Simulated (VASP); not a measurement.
Set up this calculation in VASP 6.6.1, as the native input.

```yaml
Task: single point
Functional: r2SCAN
Potentials_or_basis: VASP PAW PBE potentials, release 64 (Si, C)
Cutoff: 520 eV
k_mesh: 8 × 8 × 3
Occupations: gaussian, width 0.05 eV
Spin: no spin polarisation
Dipole_correction: no
Further_INCAR_settings: ALGO = Normal; EDIFF = 1e-06; NBANDS = 26
```

Crystal: SiC.

```xyz
8
Lattice="-3.0760 0.0000 0.0000 -1.5380 -2.6639 0.0000 -1.1535 -0.6660 10.0960" Properties=species:S:1:pos:R:3 pbc="T T T"
Si   -1.5380   -0.8880    6.6003
Si   -1.5380   -0.8880    1.5523
Si   -3.0760   -1.7759    9.1243
Si   -3.0760   -1.7759    4.0763
C    -1.5380   -0.8880    8.5437
C    -1.5380   -0.8880    3.4957
C    -3.0760   -1.7759    0.9717
C    -3.0760   -1.7759    6.0197
```

This cell differs from its parent crystal: the part above a cut slid along it.

One way to write it, as run:

POSCAR

```
SiC
1.0
   -3.0759982064      0.0000000000      0.0000000000
   -1.5379991032     -2.6638925888      0.0000000000
   -1.1534993274     -0.6659731472     10.0960000000
Si C
4 4
Direct
    0.1698958333      0.1698958333      0.6537500000
    0.2948958333      0.2948958333      0.1537500000
    0.4407291667      0.4407291667      0.9037500000
    0.5657291667      0.5657291667      0.4037500000
    0.1217708333      0.1217708333      0.8462500000
    0.2467708333      0.2467708333      0.3462500000
    0.6426041667      0.6426041667      0.0962500000
    0.5176041667      0.5176041667      0.5962500000
```

INCAR.step1

```
PREC     = Accurate       # precision mode
ENCUT    = 520            # plane-wave cutoff, eV
ISMEAR   = 0              # smearing method
SIGMA    = 0.05           # smearing width, eV
LREAL    = False          # projectors in reciprocal space
LASPH    = True           # aspherical terms in the spheres
NELM     = 80             # most SCF steps
NBANDS   = 26             # bands
GGA      = PE             # functional
ALGO     = Normal         # electronic algorithm
EDIFF    = 1E-4           # SCF threshold, eV
LWAVE    = True           # write WAVECAR
LCHARG   = False          # write CHGCAR
```

INCAR.step2

```
PREC     = Accurate       # precision mode
ENCUT    = 520            # plane-wave cutoff, eV
EDIFF    = 1E-6           # SCF threshold, eV
ISMEAR   = 0              # smearing method
SIGMA    = 0.05           # smearing width, eV
LREAL    = False          # projectors in reciprocal space
LASPH    = True           # aspherical terms in the spheres
NELM     = 80             # most SCF steps
ALGO     = Normal         # electronic algorithm
ISIF     = 2              # what is computed and relaxed
LWAVE    = False          # write WAVECAR
LCHARG   = False          # write CHGCAR
METAGGA  = R2SCAN         # meta-GGA
LMIXTAU  = True         
NBANDS   = 26             # bands
ISTART   = 1
```

KPOINTS

```
regular mesh
0
Gamma
  8 8 3
```

Potentials or basis: VASP PAW PBE potentials, release 64 (Si, C).

Launch:

```sh
$ cat potpaw_PBE.64/Si/POTCAR potpaw_PBE.64/C/POTCAR > POTCAR
$ cp INCAR.step1 INCAR
$ mpirun -np 1 vasp_std > vasp.out
$ cp INCAR.step2 INCAR
$ mpirun -np 1 vasp_std > vasp.out
```

It gave:

The pressure is -1.3 GPa. The largest force is 1.559 eV/Å and the band gap on the k mesh is 0.37 eV (least direct gap 1.31 eV).

Caveat: the cell differs from its parent crystal (the part above a cut slid along it); the stress differs along the axes, from -5 to 1 GPa; semilocal functionals underestimate gaps, and a narrow one can read as zero; the PAW data sets were made with another functional, which shifts forces and pressure a little.

Wall time 6.9 min on 1 thread of AMD EPYC 7R13 Processor (Zen 3), with other jobs on the host, peak memory 0.23 GiB.
